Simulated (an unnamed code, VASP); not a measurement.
## One calculation of InSe, two programs

Contents of INCAR:

```
SYSTEM = InSe
PREC = Accurate
ENCUT = 520
EDIFF = 1E-7
ISMEAR = 0
SIGMA = 0.05
LREAL = .False.
LASPH = .True.
NELM = 60
ALGO = Normal
ISIF = 2
LWAVE = .False.
LCHARG = .False.
LDIPOL = .True.
IDIPOL = 3
DIPOL = 0.5 0.5 0.500
GGA = PE
IBRION = 2
NSW = 80
EDIFFG = -0.02
KPAR = 2
```

KPOINTS

```
regular mesh
0
Gamma
  9 9 1
  0 0 0
```

File POSCAR:

```
InSe
1.0
    4.0873395114      0.0000000000      0.0000000000
   -2.0436697557      3.5397398508      0.0000000000
    0.0000000000      0.0000000000     29.6859927383
Se In
4 4
Direct
    0.0000000000      0.0000000000      0.2526444059
    0.0000000000      0.0000000000      0.4336024520
    0.6666666667      0.3333333333      0.5663975480
    0.6666666667      0.3333333333      0.7473555941
    0.6666666667      0.3333333333      0.2955318374
    0.6666666667      0.3333333333      0.3907189941
    0.3333333333      0.6666666667      0.6092849795
    0.3333333333      0.6666666667      0.7044721362
```

Input for the unnamed code:

```yaml
crystal:
  lattice:
    - [4.0873395114, 0.0, 0.0]
    - [-2.0436697557, 3.5397398508, 0.0]
    - [0.0, 0.0, 29.6859927383]
  atoms:
    - { symbol: Se, position: [0.0, 0.0, 0.2526444059] }
    - { symbol: In, position: [0.6666666667, 0.3333333333, 0.2955318374] }
    - { symbol: In, position: [0.6666666667, 0.3333333333, 0.3907189941] }
    - { symbol: Se, position: [0.0, 0.0, 0.433602452] }
    - { symbol: Se, position: [0.6666666667, 0.3333333333, 0.566397548] }
    - { symbol: In, position: [0.3333333333, 0.6666666667, 0.6092849795] }
    - { symbol: In, position: [0.3333333333, 0.6666666667, 0.7044721362] }
    - { symbol: Se, position: [0.6666666667, 0.3333333333, 0.7473555941] }
basis:
  ecutwfc: 420
kpoints:
  mp_grid: { grid: [9, 9, 1] }
hamiltonian:
  xc: pbe
scf:
  occupations: { method: gaussian, width: 0.05 }
output:
  forces: true
  eigenvalues: true
  write_density: true
  write_potential: true
  elf: true
  volumetric_format: npy
relax:
  adjacent_minimum: "off"
  f_tol: 0.02
  max_steps: 60
efield:
  axis: 3
  dipole_correction: true
  ramp_width: 0.04
```

Alike in both runs: task relaxation of the atoms; functional PBE; k mesh 9 × 9 × 1; occupations gaussian, width 0.05 eV; no spin polarisation.

|  | VASP | unnamed code |
| --- | --- | --- |
| version | VASP 6.6.1 | unnamed code |
| potentials or method | VASP PAW PBE potentials, release 64 (Se, In_d) | scalar-relativistic, plane waves, PAW |
| plane-wave cutoff (eV) | 520 | 420 |
| valence electrons in the cell | 76 | 116 |

|  | VASP | unnamed code | unnamed code less VASP |
| --- | --- | --- | --- |
| gap on the k mesh at the Fermi level, each at its own relaxed structure (eV) | 1.10 | 1.11 | +0.011 |

VASP's potentials hold 76 valence electrons a cell and the unnamed code's 116, so a difference there can come from the potentials and not from the codes.

Noted on VASP's run: the relaxation stopped at its first step, so nothing moved.

How long it took:

- unnamed code: 28 s of wall time on 4 threads of an Arm Neoverse V1, started by `dft run input.yaml --threads 4 --pin off --max-ram 8192MiB --backend cpu --events-out ev --progress --plain --runs-dir out`.

Each time is that of a single run on a host shared with other jobs, which can slow it. The unnamed code's time covers its whole relaxation, of 2 steps. The unnamed code was a development build. These times show the scale of the cost.
